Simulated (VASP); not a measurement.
# SiO2 (Cc) in VASP: notebook

Runs on SiO2. Level: PBEsol. Tasks: electric field gradients.

Program: VASP 6.6.1. These are calculated values, not measurements. Logs are shortened: lines on timing, memory, paths and dates and some standing lists are left out, and cuts for length are marked.

## Step 1: The cell of the first run

Symmetry: Cc, No. 9, monoclinic system. The conventional cell has a = 6.648 Å, b = 6.782 Å, c = 4.936 Å, α = 90.00°, β = 130.69°, γ = 90.00°. Si (site symmetry 1) has 4 O at 1.59 to 1.64 Å within 2.1 Å. O (site symmetry 1) has 2 Si at 1.59 to 1.62 Å within 2.1 Å. Within 2.2 Å of O (site symmetry 1) lie 2 Si at 1.63 to 1.64 Å.

## Step 2: Electric field gradients, PBEsol (equal xy, yz and zx shear strains of -2 %)

The input, INCAR:

```
SYSTEM = SiO2
PREC = Accurate ; ENCUT = 520
EDIFF = 1E-8 ; ISMEAR = -1
SIGMA = 0.03 ; LREAL = .False.
LASPH = .True. ; NELM = 120
ALGO = Normal ; ISIF = 2
LWAVE = .False. ; LCHARG = .False.
GGA = PS ; LEFG = .True.
NBANDS = 25 ; GGA_COMPAT = .False.
```

The input, KPOINTS:

```
regular mesh
0
Gamma
  7 7 7
  0 0 0
```

The input, POSCAR:

```
SiO2
1.0
   -2.4352305000      2.3603505000      3.7440000000
    2.3603505000     -2.4352305000      3.7440000000
    2.3877495000      2.3877495000     -3.7914810000
Si O
2 4
Direct
    0.0000000000      0.0000000000      0.0000000000
    0.7500000000      0.2500000000      0.5000000000
    0.9983800000      0.6250000000      0.8733800000
    0.3750000000      0.2483800000      0.3733800000
    0.7516200000      0.1250000000      0.1266200000
    0.8750000000      0.0016200000      0.6266200000
```

Potentials or basis: VASP PAW PBE potentials, release 64 (Si, O).

Run with:

```bash
$ cat potpaw_PBE.64/Si/POTCAR potpaw_PBE.64/O/POTCAR > POTCAR
$ mpirun -np 1 vasp_std > vasp.out
```

OUTCAR:

```text
SYSTEM = SiO2
   PREC = Accurate
   ENCUT = 520
   EDIFF = 1E-8
   ISMEAR = -1
   LREAL = .False.
   LASPH = .True.
   NELM = 120
   ISIF = 2
   GGA = PS

 ion  position               nearest neighbor table
   1  0.000  0.000  0.000-   4 1.59   3 1.62   6 1.63   5 1.64   2 2.99   2 2.99   2 3.05   2 3.05

   2  0.750  0.250  0.500-   3 1.59   4 1.62   5 1.63   6 1.64   1 2.99   1 2.99   1 3.05   1 3.05

   3  0.998  0.625  0.873-   2 1.59   1 1.62
   4  0.375  0.248  0.373-   1 1.59   2 1.62
   5  0.752  0.125  0.127-   2 1.63   1 1.64
   6  0.875  0.002  0.627-   1 1.63   2 1.64

  Warning from LATTYP: Got some problem with cell dimensions!
  Tried to take original basis but could not verify dimensions!
  LATTYP: Found a base centered monoclinic cell.
 ALAT       =     6.6483573721
 B/A-ratio  =     1.0200979445
 C/A-ratio  =     0.7424220776
 COS(beta)  =    -0.6519108342

  Lattice vectors:

 A1 = (  -4.7481000000,   0.0474810000,   0.0474810000)
 A2 = (   0.0474810000,  -4.7481000000,   0.0474810000)
 A3 = (   2.3128695000,   2.3128695000,   3.6965190000)

Analysis of symmetry for initial positions (statically):
=====================================================================
 Subroutine PRICEL returns:
 Original cell was already a primitive cell.

 Routine SETGRP: Setting up the symmetry group for a
 base centered monoclinic supercell.

 Subroutine GETGRP returns: Found  2 space group operations
 (whereof  1 operations were pure point group operations)
 out of a pool of  4 trial point group operations.

The static configuration has the point symmetry C_1 .
 The point group associated with its full space group is C_1h.

Analysis of symmetry for dynamics (positions and initial velocities):
=====================================================================
 Subroutine PRICEL returns:
 Original cell was already a primitive cell.

 Routine SETGRP: Setting up the symmetry group for a
 base centered monoclinic supercell.

 Subroutine GETGRP returns: Found  2 space group operations
 (whereof  1 operations were pure point group operations)
 out of a pool of  4 trial point group operations.

The dynamic configuration has the point symmetry C_1 .
 The point group associated with its full space group is C_1h.

 Subroutine INISYM returns: Found  2 space group operations
 (whereof  1 operations are pure point group operations),
 and found     1 'primitive' translations

----------------------------------------------------------------------------------------

                                     Primitive cell

  volume of cell :      84.3809

  direct lattice vectors                    reciprocal lattice vectors
    -2.435230500  2.360350500  3.744000000     0.003477042  0.212002348  0.135701802
     2.360350500 -2.435230500  3.744000000     0.212002348  0.003477042  0.135701802
     2.387749500  2.387749500 -3.791481000     0.212780925  0.212780925  0.004255619

  length of vectors
     5.051647065  5.051647065  5.077206271     0.251738088  0.251738088  0.300947761

  position of ions in fractional coordinates (direct lattice)
     0.000000000  0.000000000  0.000000000
     0.750000000  0.250000000  0.500000000
     0.998380000  0.625000000  0.873380000
     0.375000000  0.248380000  0.373380000
     0.751620000  0.125000000  0.126620000
     0.875000000  0.001620000  0.626620000

  ion indices of the primitive-cell ions
   primitive index   ion index
                 1           1
                 2           2
[... 59 lines left out ...]
   number of dos      NEDOS =    301   number of ions     NIONS =      6
   total plane-waves  NPLWV =  64000
   dimension x,y,z NGX =    40 NGY =   40 NGZ =   40
   dimension x,y,z NGXF=    80 NGYF=   80 NGZF=   80
   ions per type =               2   4
   NGX,Y,Z   is equivalent  to a cutoff of  13.16, 13.16, 13.10 a.u.
   NGXF,Y,Z  is equivalent  to a cutoff of  26.33, 26.33, 26.19 a.u.
 SYSTEM =  SiO2
   PREC   = accura    normal or accurate (medium, high low for compatibility)
   ISTART =      0    job   : 0-new  1-cont  2-samecut
   ICHARG =      2    charge: 1-file 2-atom 10-const
   ISPIN  =      1    spin polarized calculation?
   LNONCOLLINEAR =      F non collinear calculations
   LSORBIT =      F    spin-orbit coupling
   LASPH  =      T    aspherical Exc in radial PAW
   ENCUT  =  520.0 eV  38.22 Ry    6.18 a.u.   9.39  9.39  9.44*2*pi/ulx,y,z
   NELM   =    120;   NELMIN=  2; NELMDL= -5     # of ELM steps
   EDIFF  = 0.1E-07   stopping-criterion for ELM
   LREAL  =      F    real-space projection
   EDIFFG = 0.1E-06   stopping-criterion for IOM
   NSW    =      0    number of steps for IOM
   IBRION =     -1    ionic relax: 0-MD 1-quasi-New 2-CG
   NFREE  =      0    steps in history (QN), initial steepest desc. (CG)
   ISIF   =      2    stress and relaxation
   ISYM   =      2    0-nonsym 1-usesym 2-fastsym
   POTIM  = 0.5000    time-step for ionic-motion
   TEBEG  =    0.0;   TEEND  =   0.0 temperature during run
   PSTRESS=    0.0 pullay stress
   NELECT =      32.0000    total number of electrons
   NUPDOWN=      -1.0000    fix difference up-down
   EMIN   =  10.00;   EMAX   =-10.00  energy-range for DOS
   EFERMI =   0.00;   METHOD = LEGACY
   ISMEAR =    -1;   SIGMA  =   0.03  broadening in eV -4-tet -1-fermi 0-gaus
   EFERMI_NEDOS =   21; number of points for ismear=-14 and -15
   IALGO  =     38    algorithm
   IMIX   =      4    mixing-type and parameters
     AMIX     =   0.40;   BMIX     =  1.00
     AMIX_MAG =   1.60;   BMIX_MAG =  1.00
  volume/ion in A,a.u.               =      14.06        94.91
  Fermi-wavevector in a.u.,A,eV,Ry     =   1.184977  2.239282 19.104909  1.404171
  Thomas-Fermi vector in A             =   2.321180
   LORBIT       =      0    0 simple, 1 ext, 2 COOP (PROOUT), +10 PAW based schemes
   GGA     = PS    functional components
   LHFCALC =     F    Hartree Fock is set to
   AEXX    =    0.0000 exact exchange contribution
   IVDW    =     0    specifies the selected vdW correction
   LEPSILON=     F    determine dielectric tensor
   LRPA    =     F    only Hartree local field effects (RPA)
 non-spin polarized calculation
  energy-cutoff  :      520.00
  volume of cell :       84.38
 maximum number of plane-waves:      2295
 NGX is ok and might be reduce to    40
   NGX = 19   NGY = 19   NGZ = 19

 number of electron      32.0000007 magnetization

 Free energy of the ion-electron system (eV)
  ---------------------------------------------------
  ext. energy  EPLUGINS =         0.00000000
  ---------------------------------------------------
  free energy    TOTEN  =       -49.24560698 eV

  energy without entropy =      -49.24560698  energy(sigma->0) =      -49.24560698

 E-fermi :   0.5455     XC(G=0):  -8.7128

 val. band max:       -0.1636220950   @ k =   0.0000   0.0000   0.0000
 cond. band min:       5.7637747873   @ k =   0.0000   0.0000   0.0000
 fundamental gap:      5.9273968823
 Fermi energy:         0.5454546663

 k-point     1 :       0.0000    0.0000    0.0000
  band No.  band energies     occupation
      1     -19.2583      2.00000
      2     -17.2037      2.00000
      3     -17.0756      2.00000
      4     -16.9500      2.00000
      5      -9.0161      2.00000
      6      -5.5034      2.00000
[... 661 lines left out ...]
     24      12.1923      0.00000
     25      13.2922      0.00000

 [... further k-points ...]
[... 5 lines left out ...]
  --------------------------------------------------------------------------------------
  -------------------------------------------------------------------------------------
  Total        1.3165373      1.3165373      0.2943447      1.2141572      1.9899311      1.9899312
  in kB       24.9976607     24.9976607      5.5888494     23.0537259     37.7836798     37.7836803
  external PRESSURE =      18.5280569 kB  Pullay stress =       0.0000000 kB

 VOLUME and BASIS-vectors are now :
 -----------------------------------------------------------------------------
  energy-cutoff  :      520.00
  volume of cell :       84.38
      direct lattice vectors                 reciprocal lattice vectors
    -2.435230500  2.360350500  3.744000000     0.003477042  0.212002348  0.135701802
     2.360350500 -2.435230500  3.744000000     0.212002348  0.003477042  0.135701802
     2.387749500  2.387749500 -3.791481000     0.212780925  0.212780925  0.004255619

 POSITION                                       TOTAL-FORCE (eV/Angst)
 -----------------------------------------------------------------------------------
      0.00000      0.00000      0.00000         0.024355     -1.033716     -0.505993
     -0.04246      2.35533      1.84826        -1.033716      0.024355     -0.505993
      1.12935      2.91992      2.76653         0.717440      0.274469      0.570511
      0.56459      1.17181      0.91827         0.274469      0.717440      0.570511
     -1.23299      1.77202      2.80199        -0.168191      0.185643     -0.064518
     -0.63079      3.55757      0.90625         0.185643     -0.168191     -0.064518
 -----------------------------------------------------------------------------------
    total drift:                               -0.000221     -0.000221      0.000109

  FREE ENERGIE OF THE ION-ELECTRON SYSTEM (eV)
  ---------------------------------------------------
  free  energy   TOTEN  =       -49.2456069826 eV

  energy  without entropy=      -49.2456069826  energy(sigma->0) =      -49.24560698

 Electric field gradients (V/A^2)
---------------------------------------------------------------------
 ion       V_xx      V_yy      V_zz      V_xy      V_xz      V_yz
---------------------------------------------------------------------
   1       6.891    -1.091    -5.800    -2.024    -4.103    -4.970
   2      -1.091     6.891    -5.800    -2.024    -4.970    -4.103
   3      26.566   -25.281    -1.285    -4.663    64.601    -5.071
   4     -25.281    26.566    -1.285    -4.663    -5.071    64.601
   5      27.982   -29.940     1.958    -1.430   -71.648    -1.405
   6     -29.940    27.982     1.958    -1.430    -1.405   -71.648
---------------------------------------------------------------------

 Electric field gradients after diagonalization (V/A^2)
 (convention: |V_zz| > |V_xx| > |V_yy|)
----------------------------------------------------------------------
 ion       V_xx      V_yy      V_zz     asymmetry (V_yy - V_xx)/ V_zz
----------------------------------------------------------------------
   1       8.141     2.020   -10.161       0.602
   2       8.141     2.020   -10.161       0.602
   3     -53.482   -25.688    79.170       0.351
   4     -53.482   -25.688    79.170       0.351
   5     -57.992   -29.799    87.790       0.321
   6     -57.992   -29.799    87.790       0.321
----------------------------------------------------------------------

           NMR quadrupolar parameters

 Cq : quadrupolar parameter    Cq=e*Q*V_zz/h
 eta: asymmetry parameters     (V_yy - V_xx)/ V_zz
 Q  : nuclear electric quadrupole moment in mb (millibarn)
----------------------------------------------------------------------
 ion       Cq(MHz)       eta       Q (mb)
----------------------------------------------------------------------
   1      -0.025       0.602       1.000
   2      -0.025       0.602       1.000
   3       0.191       0.351       1.000
   4       0.191       0.351       1.000
   5       0.212       0.321       1.000
   6       0.212       0.321       1.000
----------------------------------------------------------------------
```

Wall time 6.7 min (1 thread of Oxide Virtual Turin-like, shared host); peak memory 0.29 GiB.

Results:

```
Free energy                             : -49.2456 eV
Pressure                                : 1.9 GPa
Largest force                           : 1.151 eV/Å
Band gap on the k mesh                  : 5.93 eV
Largest electric field gradient by atom : Si -10.2; O +79.2, +87.8 (each value once) V/Å²
```

Forces in eV/Å, atoms in the order of the input:
```
Si   0.024 -1.034 -0.506
Si  -1.034  0.024 -0.506
O    0.717  0.274  0.571
O    0.274  0.717  0.571
O   -0.168  0.186 -0.065
O    0.186 -0.168 -0.065
```

Electric field gradients, principal values (V/Å²):
```
atom    least   middle  greatest (by size)
1 Si    2.020    8.141             -10.161
2 Si    2.020    8.141             -10.161
 3 O  -25.688  -53.482              79.170
 4 O  -25.688  -53.482              79.170
 5 O  -29.799  -57.992              87.790
 6 O  -29.799  -57.992              87.790
```

Caveat: the cell differs from its parent crystal (equal xy, yz and zx shear strains of -2 %); without QUAD_EFG the Cq values of the log hold for a quadrupole moment of 1 mb, not for the nuclei; the PAW data sets were made with another functional, which shifts forces and pressure a little. A k mesh can miss the band edges.

## Step 3: Electric field gradients, PBEsol (equal xy, yz and zx shear strains of -2 %)

The input, INCAR:

```
  PREC = Accurate
  ENCUT = 520
  EDIFF = 1E-8
  ISMEAR = -1
  SIGMA = 0.03
  LREAL = F
  LASPH = T
  NELM = 120
  ALGO = Normal
  ISIF = 2
  LWAVE = F
  LCHARG = F
  GGA = PS
  LEFG = T
  NBANDS = 25
  GGA_COMPAT = F
```

The input, KPOINTS:

```
regular mesh
0
Gamma
  7 7 7
```

POSCAR is that of step 2.

Potentials or basis: VASP PAW PBE potentials, release 64 (Si, O).

Run with:

```bash
$ cat potpaw_PBE.64/Si/POTCAR potpaw_PBE.64/O/POTCAR > POTCAR
$ mpirun -np 1 vasp_std > vasp.out
```

OUTCAR:

```text
PREC = Accurate
   ENCUT = 520
   EDIFF = 1E-8
   ISMEAR = -1
   LREAL = F
   LASPH = T
   NELM = 120
   ISIF = 2
   GGA = PS

 ion  position               nearest neighbor table
   1  0.000  0.000  0.000-   4 1.59   3 1.62   6 1.63   5 1.64   2 2.99   2 2.99   2 3.05   2 3.05

   2  0.750  0.250  0.500-   3 1.59   4 1.62   5 1.63   6 1.64   1 2.99   1 2.99   1 3.05   1 3.05

   3  0.998  0.625  0.873-   2 1.59   1 1.62
   4  0.375  0.248  0.373-   1 1.59   2 1.62
   5  0.752  0.125  0.127-   2 1.63   1 1.64
   6  0.875  0.002  0.627-   1 1.63   2 1.64

[... 920 lines left out ...]
   2      -1.091     6.891    -5.800    -2.024    -4.970    -4.103
   3      26.566   -25.281    -1.285    -4.663    64.601    -5.071
   4     -25.281    26.566    -1.285    -4.663    -5.071    64.601
   5      27.982   -29.940     1.958    -1.430   -71.648    -1.405
   6     -29.940    27.982     1.958    -1.430    -1.405   -71.648
---------------------------------------------------------------------

 Electric field gradients after diagonalization (V/A^2)
 (convention: |V_zz| > |V_xx| > |V_yy|)
----------------------------------------------------------------------
 ion       V_xx      V_yy      V_zz     asymmetry (V_yy - V_xx)/ V_zz
----------------------------------------------------------------------
   1       8.141     2.020   -10.161       0.602
   2       8.141     2.020   -10.161       0.602
   3     -53.482   -25.688    79.170       0.351
   4     -53.482   -25.688    79.170       0.351
   5     -57.992   -29.799    87.790       0.321
   6     -57.992   -29.799    87.790       0.321
----------------------------------------------------------------------

           NMR quadrupolar parameters

 Cq : quadrupolar parameter    Cq=e*Q*V_zz/h
 eta: asymmetry parameters     (V_yy - V_xx)/ V_zz
 Q  : nuclear electric quadrupole moment in mb (millibarn)
----------------------------------------------------------------------
 ion       Cq(MHz)       eta       Q (mb)
----------------------------------------------------------------------
   1      -0.025       0.602       1.000
   2      -0.025       0.602       1.000
   3       0.191       0.351       1.000
   4       0.191       0.351       1.000
   5       0.212       0.321       1.000
   6       0.212       0.321       1.000
----------------------------------------------------------------------
```

stdout:

```text
POSCAR found type information on POSCAR SiO
 POSCAR found :  2 types and       6 ions
 scaLAPACK will be used
 -----------------------------------------------------------------------------
|                                                                             |
|                                                                             |
|     You enforced a specific xc type in the INCAR file but a different       |
|     I HOPE YOU KNOW WHAT YOU ARE DOING!                                     |
|                                                                             |
 -----------------------------------------------------------------------------

 LDA part: xc-table for (Slater+PW92), standard interpolation
 POSCAR, INCAR and KPOINTS ok, starting setup
 FFT: planning ... GRIDC
 FFT: planning ... GRID_SOFT
 FFT: planning ... GRID
 WAVECAR not read
 entering main loop
ion   1
     0.0000353     0.2601199     0.6256021     0.2362661     0.5749413    -0.4596898
     0.0000487     0.2601199     0.6256021     0.2362661     0.5749413    -0.4596898
     0.0000670     0.2601199     0.6256021     0.2362661     0.5749413    -0.4596898
     0.0000923     0.2601199     0.6256021     0.2362661     0.5749413    -0.4596898
[... 56 lines left out ...]
     0.0000293     1.3286022    58.9280582    -1.7638294     1.2552354    23.5727082
     0.0000403     1.3286020    58.9280474    -1.7638291     1.2552352    23.5727038
     0.0000555     1.3286016    58.9280291    -1.7638286     1.2552348    23.5726964
     0.0000765     1.3286009    58.9279983    -1.7638277     1.2552342    23.5726839
```

It took 7.5 min on 1 thread of Oxide Virtual Turin-like, shared host; peak memory 0.29 GiB.

Results:

| Quantity | Value |
| --- | --- |
| Free energy | -49.2456 eV |
| Pressure | 1.9 GPa |
| Largest force | 1.151 eV/Å |
| Band gap on the k mesh | 5.93 eV |
| Largest electric field gradient by atom | Si -10.2; O +79.2, +87.8 (each value once) V/Å² |

Forces in eV/Å, atoms in the order of the input:
```
Si   0.024 -1.034 -0.506
Si  -1.034  0.024 -0.506
O    0.717  0.274  0.571
O    0.274  0.717  0.571
O   -0.168  0.186 -0.065
O    0.186 -0.168 -0.065
```

Levels at points of the mesh, in eV from the valence-band top:
```csv
k point,band 14,band 15,band 16,band 17,band 18,band 19
"(0.00, 0.00, 0.00)",-1.04,-0.06,0.00,5.93,8.53,11.02
```

Electric field gradients, principal values (V/Å²):
| atom | least | middle | greatest (by size) |
| --- | --- | --- | --- |
| 1 Si | 2.020 | 8.141 | -10.161 |
| 2 Si | 2.020 | 8.141 | -10.161 |
| 3 O | -25.688 | -53.482 | 79.170 |
| 4 O | -25.688 | -53.482 | 79.170 |
| 5 O | -29.799 | -57.992 | 87.790 |
| 6 O | -29.799 | -57.992 | 87.790 |

Caveat: the cell differs from its parent crystal (equal xy, yz and zx shear strains of -2 %); without QUAD_EFG the Cq values of the log hold for a quadrupole moment of 1 mb, not for the nuclei; the PAW data sets were made with another functional, which shifts forces and pressure a little. A k mesh can miss the band edges.

[end of part 1 of 2]
